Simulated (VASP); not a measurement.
# NdZrS2 (P-4m2) in VASP: relaxation of cell and atoms with PBE

Aim: the relaxation of cell and atoms of NdZrS2 with PBE.

Program: VASP 6.6.1. These are calculated values, not measurements. Logs are shortened: lines on timing, memory, paths and dates and some standing lists are left out, and cuts for length are marked.

## Step 1: The cell of the first run

Symmetry: P-4m2, No. 115, tetragonal system. Conventional cell: a = 4.113 Å, b = 4.113 Å, c = 5.837 Å, α = 90.00°, β = 90.00°, γ = 90.00°. Nd (site symmetry -4m2) has 4 S at 2.56 Å within 3.4 Å. Zr (site symmetry -4m2) has 4 S at 2.48 Å within 3.3 Å. S (site symmetry 2mm) has 2 Zr at 2.48 Å and 2 Nd at 2.56 Å within 3.3 Å.

The cell was generated, and may not be a known phase.

## Step 2: Relaxation of cell and atoms, PBE

Contents of INCAR:

```
SYSTEM = NdZrS2
PREC = Accurate
ENCUT = 500
EDIFF = 1E-7
ISMEAR = 0
SIGMA = 0.2
LREAL = .False.
LASPH = .True.
NELM = 200
ALGO = Normal
ISIF = 3
LWAVE = .False.
LCHARG = .False.
GGA = PE
IBRION = 2
NSW = 36
EDIFFG = -0.08
GGA_COMPAT = .False.
NELMIN = 4
LMAXMIX = 6
```

Contents of KPOINTS:

```
regular mesh
0
Gamma
  5 5 4
  0 0 0
```

Contents of POSCAR:

```
NdZrS2
1.0
    4.1134883200      0.0000000000      0.0000000000
    0.0000000000      4.1134883200      0.0000000000
    0.0000000000      0.0000000000      5.8374196100
Nd Zr S
1 1 2
Direct
    0.5000000000      0.5000000000      0.5000000000
    0.0000000000      0.0000000000      0.0000000000
    0.0000000000      0.5000000000      0.2375913300
    0.5000000000      0.0000000000      0.7624086700
```

Potentials or basis: VASP PAW PBE potentials, release 64 (Nd_3, Zr_sv, S), 4f in core.

Command:

```bash
cat potpaw_PBE.64/Nd_3/POTCAR potpaw_PBE.64/Zr_sv/POTCAR potpaw_PBE.64/S/POTCAR > POTCAR
mpirun -np 1 vasp_std > vasp.out
```

OUTCAR:

```text
SYSTEM = NdZrS2
   PREC = Accurate
   ENCUT = 500
   EDIFF = 1E-7
   ISMEAR = 0
   LREAL = .False.
   LASPH = .True.
   NELM = 200
   ISIF = 3
   GGA = PE
   IBRION = 2
   NSW = 36
   EDIFFG = -0.08
   NELMIN = 4

 ion  position               nearest neighbor table
   1  0.500  0.500  0.500-   3 2.56   4 2.56   4 2.56   3 2.56
   2  0.000  0.000  0.000-   3 2.48   4 2.48   3 2.48   4 2.48
   3  0.000  0.500  0.238-   2 2.48   2 2.48   1 2.56   1 2.56
   4  0.500  0.000  0.762-   2 2.48   2 2.48   1 2.56   1 2.56

  LATTYP: Found a simple tetragonal cell.
 ALAT       =     4.1134883200
 C/A-ratio  =     1.4190923022

  Lattice vectors:

 A1 = (   4.1134883200,   0.0000000000,   0.0000000000)
 A2 = (   0.0000000000,   4.1134883200,   0.0000000000)
 A3 = (   0.0000000000,   0.0000000000,   5.8374196100)

Analysis of symmetry for initial positions (statically):
=====================================================================
 Subroutine PRICEL returns:
 Original cell was already a primitive cell.

 Routine SETGRP: Setting up the symmetry group for a
 simple tetragonal supercell.

 Subroutine GETGRP returns: Found  8 space group operations
 (whereof  8 operations were pure point group operations)
 out of a pool of 16 trial point group operations.

The static configuration has the point symmetry D_2d.

Analysis of symmetry for dynamics (positions and initial velocities):
=====================================================================
 Subroutine PRICEL returns:
 Original cell was already a primitive cell.

 Routine SETGRP: Setting up the symmetry group for a
 simple tetragonal supercell.

 Subroutine GETGRP returns: Found  8 space group operations
 (whereof  8 operations were pure point group operations)
 out of a pool of 16 trial point group operations.

The dynamic configuration has the point symmetry D_2d.

 Subroutine INISYM returns: Found  8 space group operations
 (whereof  8 operations are pure point group operations),
 and found     1 'primitive' translations

----------------------------------------------------------------------------------------

                                     Primitive cell

  volume of cell :      98.7737

  direct lattice vectors                    reciprocal lattice vectors
     4.113488320  0.000000000  0.000000000     0.243102672  0.000000000  0.000000000
     0.000000000  4.113488320  0.000000000     0.000000000  0.243102672  0.000000000
     0.000000000  0.000000000  5.837419610     0.000000000  0.000000000  0.171308569

[... 86 lines left out ...]
   ISIF   =      3    stress and relaxation
   ISYM   =      2    0-nonsym 1-usesym 2-fastsym
   POTIM  = 0.5000    time-step for ionic-motion
   TEBEG  =    0.0;   TEEND  =   0.0 temperature during run
   PSTRESS=    0.0 pullay stress
   NELECT =      35.0000    total number of electrons
   NUPDOWN=      -1.0000    fix difference up-down
   EMIN   =  10.00;   EMAX   =-10.00  energy-range for DOS
   EFERMI =   0.00;   METHOD = LEGACY
   ISMEAR =     0;   SIGMA  =   0.20  broadening in eV -4-tet -1-fermi 0-gaus
   EFERMI_NEDOS =   21; number of points for ismear=-14 and -15
   IALGO  =     38    algorithm
   IMIX   =      4    mixing-type and parameters
     AMIX     =   0.40;   BMIX     =  1.00
     AMIX_MAG =   1.60;   BMIX_MAG =  1.00
  volume/ion in A,a.u.               =      24.69       166.64
  Fermi-wavevector in a.u.,A,eV,Ry     =   1.158467  2.189185 18.259644  1.342046
  Thomas-Fermi vector in A             =   2.295069
   LORBIT       =      0    0 simple, 1 ext, 2 COOP (PROOUT), +10 PAW based schemes
   GGA     = PE    functional components
   LHFCALC =     F    Hartree Fock is set to
   AEXX    =    0.0000 exact exchange contribution
   IVDW    =     0    specifies the selected vdW correction
   LEPSILON=     F    determine dielectric tensor
   LRPA    =     F    only Hartree local field effects (RPA)
 conjugate gradient relaxation of ions
 non-spin polarized calculation
 Gauss-broadening in eV      SIGMA  =   0.20
  energy-cutoff  :      500.00
  volume of cell :       98.77
 maximum number of plane-waves:      2566
 NGX is ok and might be reduce to    30
   NGX = 15   NGY = 15   NGZ = 21

--------------------------------------- Ionic step        1  -------------------------------------------

 number of electron      34.9999996 magnetization

 Free energy of the ion-electron system (eV)
  ---------------------------------------------------
  ext. energy  EPLUGINS =         0.00000000
  ---------------------------------------------------
  free energy    TOTEN  =       -26.00170804 eV

  energy without entropy =      -25.94738539  energy(sigma->0) =      -25.97454671

------------------------ aborting loop because EDIFF is reached ----------------------------------------

  FORCE on cell =-STRESS in cart. coord.  units (eV):
  Direction    XX          YY          ZZ          XY          YZ          ZX
  --------------------------------------------------------------------------------------
  -------------------------------------------------------------------------------------
  Total        6.1230162      6.1230162      6.4936005      0.0000000      0.0000000      0.0000000
  in kB       99.3195037     99.3195037    105.3306348      0.0000000      0.0000000      0.0000000
  external PRESSURE =     101.3232141 kB  Pullay stress =       0.0000000 kB
[... 25 lines left out ...]
--------------------------------------- Ionic step        2  -------------------------------------------

 number of electron      34.9999993 magnetization

 E-fermi :   4.5646     XC(G=0):  -8.8110

 val. band max:        4.5009973186   @ k =   0.4000   0.2000   0.5000
 cond. band min:       4.5827793140   @ k =   0.2000   0.2000   0.2500
 fundamental gap:      0.0817819954
 Fermi energy:         4.5646032965

 k-point     1 :       0.0000    0.0000    0.0000
  band No.  band energies     occupation
      1     -45.6208      2.00000
      2     -34.4243      2.00000
      3     -23.6622      2.00000
      4     -23.6622      2.00000
      5     -23.5997      2.00000
      6     -15.6795      2.00000
[... 648 lines left out ...]
--------------------------------------- Ionic step        8  -------------------------------------------

 number of electron      35.0000003 magnetization

 Free energy of the ion-electron system (eV)
  ---------------------------------------------------
  ext. energy  EPLUGINS =         0.00000000
  ---------------------------------------------------
  free energy    TOTEN  =       -26.50088906 eV

  energy without entropy =      -26.41964693  energy(sigma->0) =      -26.46026800

 E-fermi :   5.2819     XC(G=0):  -9.2418

 val. band max:        5.2187971794   @ k =   0.4000   0.2000   0.5000
 cond. band min:       5.3495816054   @ k =   0.2000   0.2000   0.2500
 fundamental gap:      0.1307844260
 Fermi energy:         5.2818735687

 k-point     1 :       0.0000    0.0000    0.0000
  band No.  band energies     occupation
      1     -44.5599      2.00000
      2     -33.4130      2.00000
      3     -22.6598      2.00000
      4     -22.6598      2.00000
      5     -22.6170      2.00000
      6     -14.7850      2.00000
[... 452 lines left out ...]
  FREE ENERGIE OF THE ION-ELECTRON SYSTEM (eV)
  ---------------------------------------------------
  free  energy   TOTEN  =       -26.5008890628 eV

  energy  without entropy=      -26.4196469346  energy(sigma->0) =      -26.46026800

 reached required accuracy - stopping structural energy minimisation
```

CONTCAR:

```text
NdZrS2
   1.00000000000000
     4.2660934060373474    0.0000000000000000    0.0000000000000000
     0.0000000000000000    4.2660934060373474    0.0000000000000000
     0.0000000000000000    0.0000000000000000    6.0865080861336400
  Nd              Zr              S
     1     1     2
Direct
     0.5000000000000000    0.5000000000000000    0.5000000000000000
     0.0000000000000000    0.0000000000000000    1.0000000000000000
     0.0000000000000000    0.5000000000000000    0.2156886787889933
     0.5000000000000000    0.0000000000000000    0.7843113212110067

  0.00000000E+00  0.00000000E+00  0.00000000E+00
  0.00000000E+00  0.00000000E+00  0.00000000E+00
  0.00000000E+00  0.00000000E+00  0.00000000E+00
  0.00000000E+00  0.00000000E+00  0.00000000E+00
```

Run time: 2.4 min. Hardware: 1 thread of Intel Xeon Platinum 8559C (Emerald Rapids), shared host; peak memory 0.23 GiB.

What came out:

```yaml
Free_energy: -26.5009 eV
Relaxed_volume: 27.69 Å³/atom
Relaxed_cell: a = 4.266 Å, b = 4.266 Å, c = 6.087 Å, α = 90.00°, β = 90.00°, γ = 90.00°
Space_group_after_relaxing_to_0.1_Å: P-4m2 (No. 115)
Energy_gained_by_relaxing: 124.8 meV/atom
Ionic_steps: 8
Pressure_after_relaxing: -0.1 GPa
Largest_force_after_relaxing: 0.013 eV/Å
Band_gap_on_the_k_mesh: zero (an odd number of electrons rules out a gap without spin polarisation)
```

Forces on the atoms (eV/Å):
```
Nd   0.000  0.000  0.000
Zr   0.000  0.000  0.000
S    0.000  0.000 -0.013
S    0.000  0.000  0.013
```

Step by step:
```tsv
step	energy change (eV)	largest force (eV/Å)	pressure (GPa)	volume (Å³)
1	0.0000	1.4431	10.13	98.77
2	-0.2168	0.4849	-5.94	122.82
3	-0.4264	0.7709	-0.85	111.91
4	-0.4264	0.7808	-0.68	111.63
5	-0.4744	0.4554	-0.21	110.82
6	-0.4970	0.0407	0.57	109.75
7	-0.4984	0.0015	-0.44	111.40
8	-0.4992	0.0135	-0.07	110.77
```

Final structure:
```
Nd Zr S
1.0
     4.26609    0.00000    0.00000
     0.00000    4.26609    0.00000
     0.00000    0.00000    6.08651
Nd Zr S
1 1 2
Direct
  0.50000 0.50000 0.50000
  0.00000 0.00000 0.00000
  0.00000 0.50000 0.21569
  0.50000 0.00000 0.78431
```

Caveat: spin-orbit coupling is left out, which moves the levels of the heavy elements; the 4f electrons are frozen in the core, so they carry no moment and show no levels; the run has no spin polarisation.

The gap in the log of VASP goes by the Fermi energy; the results here count the filled bands.